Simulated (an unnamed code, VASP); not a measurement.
## Eu2O3: VASP beside the unnamed code

```
Eu O
1.0
     3.78830    0.00000    0.00000
    -1.89415    3.28076    0.00000
     0.00000    0.00000    5.82084
Eu O
2 3
Cartesian
  1.8942 1.0936 4.4096
  0.0000 2.1872 1.4112
  0.0000 0.0000 0.0000
  1.8942 1.0936 2.0309
  0.0000 2.1872 3.7900
```

Alike in both runs: task single point; functional LDA; k mesh 7 × 7 × 4; occupations gaussian, width 0.1 eV; collinear spin.

|  | VASP | unnamed code |
| --- | --- | --- |
| version | VASP 6.6.1 | unnamed code |
| potentials or method | VASP PAW PBE potentials, release 64 (Eu, O), cutoff 520 eV | plane waves, PAW |
| valence electrons in the cell | 52 | 52 |

```csv
,VASP,unnamed code,unnamed code less VASP
net moment per atom (μB),2.40,2.40,0.000
size of the moment on the site where the two differ most (μB),6.06,5.98,-0.081
```

VASP's potentials were made for PBE, not for LDA. LDA's correlation is that of Perdew and Zunger in VASP and of Perdew and Wang (1992) in the unnamed code. Site moments also hang on the region over which each program counts them. The unnamed code's warnings: given moment on shells, structure snapped to symmetry.

Neither program's run includes spin-orbit coupling.

Time and hardware:

|  | VASP | unnamed code |
| --- | --- | --- |
| wall time | not given | 14 s |
| run on | 1 core | 1 thread |
| processor | Intel Xeon 6975P-C (Granite Rapids) | Arm Neoverse V2 |
| launch command | `mpirun -np 1 vasp_std > vasp.out` | not recorded |

Each run was timed once on a host shared with other jobs, which can slow it. A run may also have computed things that aren't shown. The unnamed code was a development build. These times show the scale of the cost.
